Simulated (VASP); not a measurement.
# Cu36Si (a cell with a defect): single point with PBE

System: Cu36Si (a cell with a defect).

```
Cu Si
1.0
     0.00000    5.44553    5.44553
     5.44553    0.00000    5.44553
     7.26070    7.26070    0.00000
Cu Si
36 1
Direct
  0.99597 0.00719 0.99942
  0.00145 0.99909 0.25526
  0.99034 0.00705 0.50545
  0.99298 0.01493 0.74573
  0.99284 0.33016 0.01067
  0.98920 0.35310 0.24645
  0.99141 0.34831 0.49662
  0.00074 0.33662 0.74924
  0.99321 0.68238 0.99512
  0.99310 0.67861 0.24865
  0.00560 0.66572 0.50242
  0.98332 0.66682 0.76349
  0.33408 0.96050 0.01848
  0.33059 0.09077 0.18454
  0.32385 0.01716 0.49463
  0.33275 0.99374 0.74916
  0.32786 0.38523 0.96890
  0.32647 0.34961 0.24492
  0.33551 0.31529 0.50043
  0.32844 0.26129 0.80117
  0.32914 0.67104 0.99750
  0.33665 0.64607 0.25419
  0.32861 0.54456 0.59021
  0.32365 0.69570 0.74140
  0.67024 0.00760 0.98377
  0.65942 0.00273 0.24503
  0.66765 0.98880 0.49910
  0.66774 0.98777 0.74949
  0.66304 0.33147 0.99676
  0.66765 0.32160 0.25097
  0.67568 0.31829 0.49484
  0.65938 0.33996 0.73866
  0.66556 0.65498 0.00087
  0.67204 0.66833 0.23576
  0.65344 0.66918 0.49330
  0.66621 0.65997 0.74636
  0.33162 0.81421 0.38702
```

```yaml
Program: VASP 6.6.1
Task: single point
Functional: PBE
Potentials_or_basis: VASP PAW PBE potentials, release 64 (Cu, Si)
Cutoff: 520 eV
k_mesh: 3 × 3 × 2
Occupations: methfessel-paxton, width 0.1 eV
Spin: no spin polarisation
Dipole_correction: no
Further_INCAR_settings: LREAL = Auto; ALGO = Normal; EDIFF = 1e-06; NBANDS = 224
```

```json
{"Pressure": "8.4 GPa", "Largest force": "0.024 eV/Å", "Band gap on the k mesh": "zero (bands 200 and 201 overlap by 0.56 eV)"}
```

Forces in eV/Å, atoms in the order of the input:
```
Cu   0.001  0.002  0.000
Cu   0.001  0.002  0.000
Cu   0.003 -0.004 -0.002
Cu   0.001 -0.001  0.001
Cu   0.000  0.002  0.001
Cu   0.002  0.001 -0.002
Cu   0.003 -0.001  0.002
Cu   0.001 -0.001  0.000
Cu   0.002  0.000 -0.004
Cu  -0.002  0.002  0.001
Cu  -0.001 -0.003 -0.002
Cu  -0.003  0.004  0.000
Cu   0.003 -0.004  0.005
Cu  -0.002 -0.012  0.012
Cu   0.006 -0.001  0.007
Cu   0.000  0.000  0.001
Cu  -0.005  0.005 -0.007
Cu   0.001  0.001  0.001
Cu   0.000  0.003 -0.004
Cu   0.002 -0.004  0.003
Cu   0.003  0.002 -0.001
Cu  -0.005 -0.001 -0.005
Cu   0.000  0.012 -0.019
Cu  -0.002 -0.002  0.000
Cu   0.002  0.001 -0.003
Cu   0.000 -0.001 -0.002
Cu   0.000 -0.001 -0.001
Cu   0.001  0.000  0.003
Cu   0.000  0.000 -0.003
Cu  -0.004  0.003 -0.001
Cu   0.000  0.001 -0.001
Cu  -0.002  0.002  0.000
Cu   0.000  0.001 -0.001
Cu  -0.005  0.002 -0.001
Cu   0.000  0.002  0.004
Cu   0.000 -0.001 -0.001
Si  -0.001 -0.012  0.021
```

Stress tensor (GPa, compression positive):
```
 9.73  0.49  0.65
 0.49  7.11 -4.48
 0.65 -4.48  8.32
```

Levels at points of the mesh, in eV from the Fermi level:
```csv
k point,band 197,band 198,band 199,band 200,band 201,band 202,band 203,band 204
"(0.00, 0.00, 0.00)",-0.76,-0.67,-0.27,0.38,0.59,0.86,1.00,1.03
"(0.00, 0.00, 0.50)",-1.22,-1.15,-1.12,-1.07,-0.18,-0.08,1.34,1.59
```

Wall time 9.2 min on 1 × NVIDIA H100 80GB with 1 thread of AMD EPYC 7R13 Processor (Zen 3) (shared host), peak memory 2 GiB.

Caveat: the k points lie up to 0.37 Å⁻¹ apart, too coarse for converged energies and pressures of a metal.
